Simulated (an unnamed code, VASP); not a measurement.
**Tl in VASP and in the unnamed code**

INCAR

```
SYSTEM = Tl
PREC = Accurate ; ENCUT = 520
EDIFF = 1E-6 ; ISMEAR = -1
SIGMA = 0.05 ; LREAL = .False.
LASPH = .True. ; NELM = 100
ALGO = Normal ; ISIF = 2
LWAVE = .False. ; LCHARG = .False.
GGA = PS ; NBANDS = 20
```

KPOINTS

```
Automatic mesh
0
Gamma
  11 11 6
  0 0 0
```

The input POSCAR:

```
Tl
1.0
    3.4559983565      0.0000000000      0.0000000000
   -1.7279991783      2.9929823722      0.0000000000
    0.0000000000      0.0000000000      5.5250000000
Tl
2
Direct
    0.3333333333      0.6666666667      0.2500000000
    0.6666666667      0.3333333333      0.7500000000
```

Input for the unnamed code:

```yaml
crystal:
  lattice:
    - [3.4559983565, 0.0, 0.0]
    - [-1.7279991783, 2.9929823722, 0.0]
    - [0.0, 0.0, 5.525]
  atoms:
    - { symbol: Tl, position: [0.3333333333, 0.6666666667, 0.25] }
    - { symbol: Tl, position: [0.6666666667, 0.3333333333, 0.75] }
kpoints:
  mp_grid: { grid: [11, 11, 6] }
  band_path:
    path:
      - [0.0, 0.0, 0.0]
      - [0.5, 0.0, 0.0]
      - [0.3333333333, 0.3333333333, 0.0]
      - [0.0, 0.0, 0.0]
      - [0.0, 0.0, 0.5]
      - [0.5, 0.0, 0.5]
      - [0.3333333333, 0.3333333333, 0.5]
      - [0.0, 0.0, 0.5]
      - [0.5, 0.0, 0.5]
    npoints: 5
scf:
  occupations: { method: fermi_dirac, width: 0.05 }
hamiltonian:
  xc: pbesol
  pseudopotentials: { kind: all_electron, lapw: { basis_error: 0.0005 } }
output:
  forces: true
  stress: true
  eigenvalues: true
```

Alike in both runs: task single point; functional PBEsol; k mesh 11 × 11 × 6; occupations fermi-dirac, width 0.05 eV; no spin polarisation.

|  | VASP | unnamed code |
| --- | --- | --- |
| version | VASP 6.6.1 | unnamed code |
| potentials or method | VASP PAW PBE potentials, release 64 (Tl_d), cutoff 520 eV | all-electron LAPW, scalar-relativistic |

|  | VASP | unnamed code | unnamed code less VASP |
| --- | --- | --- | --- |
| pressure (GPa) | -0.1 | 0.0 | +0.08 |
| traceless stress, the component that is largest in VASP (GPa) | 0.06 | 0.07 | +0.010 |

VASP's potentials were made for PBE, not for PBEsol. The unnamed code ran all-electron here, and VASP with PAW potentials.

Spin-orbit coupling is off throughout.

Run times:

- unnamed code: 32 s of wall time on 1 thread of an Arm Neoverse V1, started by `dft run input.yaml --threads 1 --pin off --max-ram 2048MiB --backend cpu --events-out ev --progress --plain --runs-dir out`.

Each run was timed once on a host shared with other jobs, which can slow it. A run may also have computed things that aren't shown. The unnamed code was a development build.
